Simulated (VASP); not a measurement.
# SnSe2 (P4_2/mnm) in VASP: a series of runs

SnSe2 is run at these levels: PBEsol; tasks: single point, relaxation of cell and atoms.

Program: VASP 6.6.1. These are calculated values, not measurements. Logs are shortened: lines on timing, memory, paths and dates and some standing lists are left out, and cuts for length are marked.

### 1 The cell of the first run

Symmetry: P4_2/mnm, No. 136, tetragonal system. The conventional cell has a = 6.426 Å, b = 6.426 Å, c = 3.984 Å, α = 90.00°, β = 90.00°, γ = 90.00°. Sn (site symmetry mmm) has 6 Se at 2.66 to 2.78 Å within 3.5 Å. Se (site symmetry m2m) has 3 Sn at 2.66 to 2.78 Å and 1 Se at 3.54 Å within 3.6 Å.

### 2 Single point, PBEsol

INCAR reads:

```
SYSTEM = SnSe2
PREC = Accurate
ENCUT = 520
EDIFF = 1E-7
ISMEAR = -1
SIGMA = 0.03
LREAL = .False.
LASPH = .True.
NELM = 80
ALGO = Normal
ISIF = 2
LWAVE = .False.
LCHARG = .False.
GGA = PS
NBANDS = 35
```

KPOINTS reads:

```
Automatic mesh
0
Gamma
  4 4 6
  0 0 0
```

POSCAR reads:

```
SnSe2
1.0
    6.4255912225      0.0000000000      0.0000000000
    0.0000000000      6.4255912225      0.0000000000
    0.0000000000      0.0000000000      3.9844894805
Sn Se
2 4
Direct
    0.5000000000      0.5000000000      0.5000000000
    0.0000000000      0.0000000000      0.0000000000
    0.6946114101      0.6946114101      0.0000000000
    0.8053885899      0.1946114101      0.5000000000
    0.3053885899      0.3053885899      0.0000000000
    0.1946114101      0.8053885899      0.5000000000
```

Potentials or basis: VASP PAW PBE potentials, release 64 (Sn_d, Se).

The run is started by

```sh
$ cat potpaw_PBE.64/Sn_d/POTCAR potpaw_PBE.64/Se/POTCAR > POTCAR
$ mpirun -np 1 vasp_std > vasp.out
```

OUTCAR:

```text
SYSTEM = SnSe2
   PREC = Accurate
   ENCUT = 520
   EDIFF = 1E-7
   ISMEAR = -1
   LREAL = .False.
   LASPH = .True.
   NELM = 80
   ISIF = 2
   GGA = PS

 ion  position               nearest neighbor table
   1  0.500  0.500  0.500-   3 2.66   5 2.66   3 2.66   5 2.66   4 2.78   6 2.78
   2  0.000  0.000  0.000-   4 2.66   6 2.66   4 2.66   6 2.66   5 2.78   3 2.78
   3  0.695  0.695  0.000-   1 2.66   1 2.66   2 2.78
   4  0.805  0.195  0.500-   2 2.66   2 2.66   1 2.78
   5  0.305  0.305  0.000-   1 2.66   1 2.66   2 2.78
   6  0.195  0.805  0.500-   2 2.66   2 2.66   1 2.78

  LATTYP: Found a simple tetragonal cell.
 ALAT       =     6.4255912225
 C/A-ratio  =     0.6200969440

  Lattice vectors:

 A1 = (   6.4255912225,   0.0000000000,   0.0000000000)
 A2 = (   0.0000000000,   6.4255912225,   0.0000000000)
 A3 = (   0.0000000000,   0.0000000000,   3.9844894805)

Analysis of symmetry for initial positions (statically):
=====================================================================
 Subroutine PRICEL returns:
 Original cell was already a primitive cell.

 Routine SETGRP: Setting up the symmetry group for a
 simple tetragonal supercell.

 Subroutine GETGRP returns: Found 16 space group operations
 (whereof  8 operations were pure point group operations)
 out of a pool of 16 trial point group operations.

The static configuration has the point symmetry D_2h.
 The point group associated with its full space group is D_4h.

Analysis of symmetry for dynamics (positions and initial velocities):
=====================================================================
 Subroutine PRICEL returns:
 Original cell was already a primitive cell.

 Routine SETGRP: Setting up the symmetry group for a
 simple tetragonal supercell.

 Subroutine GETGRP returns: Found 16 space group operations
 (whereof  8 operations were pure point group operations)
 out of a pool of 16 trial point group operations.

The dynamic configuration has the point symmetry D_2h.
 The point group associated with its full space group is D_4h.

 Subroutine INISYM returns: Found 16 space group operations
 (whereof  8 operations are pure point group operations),
 and found     1 'primitive' translations

----------------------------------------------------------------------------------------

[... 98 lines left out ...]
   NELM   =     80;   NELMIN=  2; NELMDL= -5     # of ELM steps
   EDIFF  = 0.1E-06   stopping-criterion for ELM
   LREAL  =      F    real-space projection
   EDIFFG = 0.1E-05   stopping-criterion for IOM
   NSW    =      0    number of steps for IOM
   IBRION =     -1    ionic relax: 0-MD 1-quasi-New 2-CG
   NFREE  =      0    steps in history (QN), initial steepest desc. (CG)
   ISIF   =      2    stress and relaxation
   ISYM   =      2    0-nonsym 1-usesym 2-fastsym
   POTIM  = 0.5000    time-step for ionic-motion
   TEBEG  =    0.0;   TEEND  =   0.0 temperature during run
   PSTRESS=    0.0 pullay stress
   NELECT =      52.0000    total number of electrons
   NUPDOWN=      -1.0000    fix difference up-down
   EMIN   =  10.00;   EMAX   =-10.00  energy-range for DOS
   EFERMI =   0.00;   METHOD = LEGACY
   ISMEAR =    -1;   SIGMA  =   0.03  broadening in eV -4-tet -1-fermi 0-gaus
   EFERMI_NEDOS =   21; number of points for ismear=-14 and -15
   IALGO  =     38    algorithm
   IMIX   =      4    mixing-type and parameters
     AMIX     =   0.40;   BMIX     =  1.00
     AMIX_MAG =   1.60;   BMIX_MAG =  1.00
  volume/ion in A,a.u.               =      27.42       185.03
  Fermi-wavevector in a.u.,A,eV,Ry     =   1.115175  2.107375 16.920410  1.243615
  Thomas-Fermi vector in A             =   2.251777
   LORBIT       =      0    0 simple, 1 ext, 2 COOP (PROOUT), +10 PAW based schemes
   GGA     = PS    functional components
   LHFCALC =     F    Hartree Fock is set to
   AEXX    =    0.0000 exact exchange contribution
   IVDW    =     0    specifies the selected vdW correction
   LEPSILON=     F    determine dielectric tensor
   LRPA    =     F    only Hartree local field effects (RPA)
 non-spin polarized calculation
  energy-cutoff  :      520.00
  volume of cell :      164.51
 maximum number of plane-waves:      4460
 NGX is ok and might be reduce to    48

 number of electron      52.0000034 magnetization

 Free energy of the ion-electron system (eV)
  ---------------------------------------------------
  ext. energy  EPLUGINS =         0.00000000
  ---------------------------------------------------
  free energy    TOTEN  =       -24.72433666 eV

  energy without entropy =      -24.72059896  energy(sigma->0) =      -24.72246781

 E-fermi :   3.7983     XC(G=0):  -9.3578

 val. band max:        3.6795564965   @ k =   0.2500   0.2500   0.1667
 cond. band min:       3.8135679005   @ k =   0.2500   0.2500   0.0000
 fundamental gap:      0.1340114040
 Fermi energy:         3.7982530264

 k-point     1 :       0.0000    0.0000    0.0000
  band No.  band energies     occupation
      1     -18.0289      2.00000
      2     -18.0039      2.00000
      3     -17.9516      2.00000
      4     -17.9516      2.00000
      5     -17.9222      2.00000
      6     -17.9189      2.00000
[... 901 lines left out ...]
     34      10.2658      0.00000
     35      10.4949      0.00000

------------------------ aborting loop because EDIFF is reached ----------------------------------------

  FORCE on cell =-STRESS in cart. coord.  units (eV):
  Direction    XX          YY          ZZ          XY          YZ          ZX
  --------------------------------------------------------------------------------------
  -------------------------------------------------------------------------------------
  Total        0.0641399      0.0641399      0.0914658      0.0000000      0.0000000      0.0000000
  in kB        0.6246546      0.6246546      0.8907804      0.0000000      0.0000000      0.0000000
  external PRESSURE =       0.7133632 kB  Pullay stress =       0.0000000 kB

 VOLUME and BASIS-vectors are now :
 -----------------------------------------------------------------------------
  energy-cutoff  :      520.00
  volume of cell :      164.51
      direct lattice vectors                 reciprocal lattice vectors
     6.425591222  0.000000000  0.000000000     0.155627703  0.000000000  0.000000000
     0.000000000  6.425591222  0.000000000     0.000000000  0.155627703  0.000000000
     0.000000000  0.000000000  3.984489481     0.000000000  0.000000000  0.250973181

 POSITION                                       TOTAL-FORCE (eV/Angst)
 -----------------------------------------------------------------------------------
      3.21280      3.21280      1.99224         0.000000      0.000000     -0.000000
      0.00000      0.00000      0.00000         0.000000      0.000000     -0.000000
      4.46329      4.46329      0.00000         0.006017      0.006017     -0.000000
      5.17510      1.25049      1.99224        -0.006017      0.006017     -0.000000
      1.96230      1.96230      0.00000        -0.006017     -0.006017      0.000000
      1.25049      5.17510      1.99224         0.006017     -0.006017      0.000000
 -----------------------------------------------------------------------------------
    total drift:                               -0.000000     -0.000000     -0.000000

  FREE ENERGIE OF THE ION-ELECTRON SYSTEM (eV)
  ---------------------------------------------------
  free  energy   TOTEN  =       -24.7243366588 eV

  energy  without entropy=      -24.7205989615  energy(sigma->0) =      -24.72246781
```

OSZICAR:

```text
N       E                     dE             d eps       ncg     rms          rms(c)
DAV:   1     0.503290773510E+03    0.50329E+03   -0.23130E+04  1721   0.169E+03
DAV:   2     0.544172807005E+02   -0.44887E+03   -0.43137E+03  1712   0.457E+02
DAV:   3    -0.212660323939E+02   -0.75683E+02   -0.73843E+02  2021   0.165E+02
DAV:   4    -0.253950514872E+02   -0.41290E+01   -0.40952E+01  2010   0.406E+01
DAV:   5    -0.255024995843E+02   -0.10745E+00   -0.10729E+00  2357   0.701E+00    0.661E+00
DAV:   6    -0.247890935630E+02    0.71341E+00   -0.11188E+00  2304   0.978E+00    0.411E+00
DAV:   7    -0.247324175754E+02    0.56676E-01   -0.40166E-01  2210   0.317E+00    0.140E+00
DAV:   8    -0.247250743913E+02    0.73432E-02   -0.48700E-02  2234   0.194E+00    0.312E-01
DAV:   9    -0.247243405455E+02    0.73385E-03   -0.65413E-03  2183   0.747E-01    0.994E-02
DAV:  10    -0.247243113163E+02    0.29229E-04   -0.56165E-04  2100   0.176E-01    0.378E-02
DAV:  11    -0.247243383698E+02   -0.27054E-04   -0.86460E-05  2268   0.484E-02    0.963E-03
DAV:  12    -0.247243360826E+02    0.22872E-05   -0.12850E-05  1973   0.194E-02    0.359E-03
DAV:  13    -0.247243367284E+02   -0.64579E-06   -0.19126E-06  2033   0.125E-02    0.126E-03
DAV:  14    -0.247243366588E+02    0.69657E-07   -0.14046E-07  1472   0.288E-03
   1 F= -.24724337E+02 E0= -.24722468E+02  d E =-.373770E-02
```

stdout:

```text
POSCAR found type information on POSCAR SnSe
 POSCAR found :  2 types and       6 ions
 scaLAPACK will be used
 -----------------------------------------------------------------------------
|                                                                             |
|                                                                             |
|     You enforced a specific xc type in the INCAR file but a different       |
|     I HOPE YOU KNOW WHAT YOU ARE DOING!                                     |
|                                                                             |
 -----------------------------------------------------------------------------

 LDA part: xc-table for (Slater+PW92), standard interpolation
 POSCAR, INCAR and KPOINTS ok, starting setup
 FFT: planning ... GRIDC
 FFT: planning ... GRID_SOFT
 FFT: planning ... GRID
 WAVECAR not read
 entering main loop
```

Run time: 2.1 min. Hardware: 1 thread of Intel Xeon 8481C, shared host; peak memory 0.31 GiB.

What came out:

```yaml
Free_energy: -24.7243 eV
Pressure: 0.1 GPa
Largest_force: 0.009 eV/Å
Band_gap_on_the_k_mesh: zero (bands 26 and 27 overlap by 0.03 eV)
```

Forces on the atoms (eV/Å):
```
Sn   0.000  0.000  0.000
Sn   0.000  0.000  0.000
Se   0.006  0.006  0.000
Se  -0.006  0.006  0.000
Se  -0.006 -0.006  0.000
Se   0.006 -0.006  0.000
```

Caveat: semilocal functionals underestimate gaps, and a narrow one can read as zero; the PAW data sets were made with another functional, which shifts forces and pressure a little; spin-orbit coupling is left out, which moves the levels of the heavy elements.

### 3 Relaxation of cell and atoms, PBEsol

This run uses another cell than the first one, of 27.64 Å³/atom.

INCAR reads:

```
ALGO     = Normal         # electronic algorithm
EDIFF    = 1E-6           # SCF threshold, eV
EDIFFG   = -0.01          # ionic threshold
ENCUT    = 600            # plane-wave cutoff, eV
GGA      = PS             # functional
IBRION   = 2              # ionic algorithm
ISIF     = 3              # what is computed and relaxed
ISMEAR   = -1             # smearing method
LASPH    = True           # aspherical terms in the spheres
LCHARG   = False          # write CHGCAR
LREAL    = False          # projectors in reciprocal space
LWAVE    = False          # write WAVECAR
NELM     = 80             # most SCF steps
NSW      = 100            # ionic steps
PREC     = Accurate       # precision mode
SIGMA    = 0.03           # smearing width, eV
```

KPOINTS reads:

```
k-points
0
Gamma
  4 4 6
```

POSCAR reads:

```
SnSe2
1.0
    6.2831840400      0.0000000000      0.0000000000
    0.0000000000      6.2831840400      0.0000000000
    0.0000000000      0.0000000000      4.2001219500
Sn Se
2 4
Direct
    0.5000000000      0.5000000000      0.5000000000
    0.0000000000      0.0000000000      0.0000000000
    0.6955720000      0.6955720000      0.0000000000
    0.8044280000      0.1955720000      0.5000000000
    0.3044280000      0.3044280000      0.0000000000
    0.1955720000      0.8044280000      0.5000000000
```

Potentials or basis: VASP PAW PBE potentials, release 64 (Sn_d, Se).

The run is started by

```sh
$ cat potpaw_PBE.64/Sn_d/POTCAR potpaw_PBE.64/Se/POTCAR > POTCAR
$ mpirun -np 1 vasp_std > vasp.out
```

It took 11 min on 1 thread of Intel Xeon 8481C, shared host; peak memory 0.38 GiB.

Results (log left out):

```yaml
Free_energy: -24.7248 eV
Relaxed_volume: 27.45 Å³/atom
Relaxed_cell: a = 6.426 Å, b = 6.426 Å, c = 3.987 Å, α = 90.00°, β = 90.00°, γ = 90.00°
Space_group_after_relaxing_to_0.1_Å: P4_2/mnm (No. 136)
Energy_gained_by_relaxing: 10.6 meV/atom
Ionic_steps: 9
Pressure_after_relaxing: 0.0 GPa
Largest_force_after_relaxing: 0.003 eV/Å
Band_gap_on_the_k_mesh: zero (bands 26 and 27 overlap by 0.03 eV)
```

Forces on the atoms (eV/Å):
```
Sn   0.000  0.000  0.000
Sn   0.000  0.000  0.000
Se  -0.002 -0.002  0.000
Se   0.002 -0.002  0.000
Se   0.002  0.002  0.000
Se  -0.002  0.002  0.000
```

Step by step:
```tsv
step	energy change (eV)	largest force (eV/Å)	pressure (GPa)	volume (Å³)
1	0.0000	0.1174	-0.92	165.81
2	-0.0299	0.0005	0.53	162.01
3	-0.0302	0.0138	0.71	161.58
4	-0.0496	0.0342	0.43	162.76
5	-0.0631	0.0310	0.04	164.81
6	-0.0631	0.0315	0.04	164.74
7	-0.0633	0.0081	-0.06	164.93
8	-0.0633	0.0090	-0.06	164.92
9	-0.0633	0.0033	0.02	164.67
```

Final structure:
```
Sn Se
1.0
     6.42645    0.00000    0.00000
     0.00000    6.42645    0.00000
     0.00000    0.00000    3.98734
Sn Se
2 4
Direct
  0.50000 0.50000 0.50000
  0.00000 0.00000 0.00000
  0.69472 0.69472 0.00000
  0.80528 0.19472 0.50000
  0.30528 0.30528 0.00000
  0.19472 0.80528 0.50000
```

Levels at points of the mesh, in eV from the Fermi level:
```
           k point  band 22  band 23  band 24  band 25  band 26  band 27  band 28  band 29  band 30  band 31
(0.00, 0.00, 0.00)    -1.37    -1.05    -1.05    -0.36    -0.36     0.36     1.23     2.32     2.32     3.37
(0.50, 0.00, 0.00)    -2.04    -0.92    -0.92    -0.52    -0.52     0.52     0.52     2.99     2.99     3.83
(0.50, 0.50, 0.00)    -1.66    -1.12    -1.12    -1.06    -1.06     0.55     0.55     3.50     3.50     4.72
(0.00, 0.00, 0.50)    -2.82    -1.45    -1.45    -1.33    -1.33     0.80     0.80     4.84     4.84     5.96
(0.50, 0.00, 0.50)    -2.01    -0.86    -0.86    -0.78    -0.78     1.48     1.48     2.09     2.09     5.39
(0.50, 0.50, 0.50)    -2.74    -0.96    -0.96    -0.70    -0.70     0.22     0.22     4.43     4.43     4.43
```

Caveat: semilocal functionals underestimate gaps, and a narrow one can read as zero; the PAW data sets were made with another functional, which shifts forces and pressure a little; spin-orbit coupling is left out, which moves the levels of the heavy elements.

The gap in the log of VASP goes by the Fermi energy; the results here count the filled bands.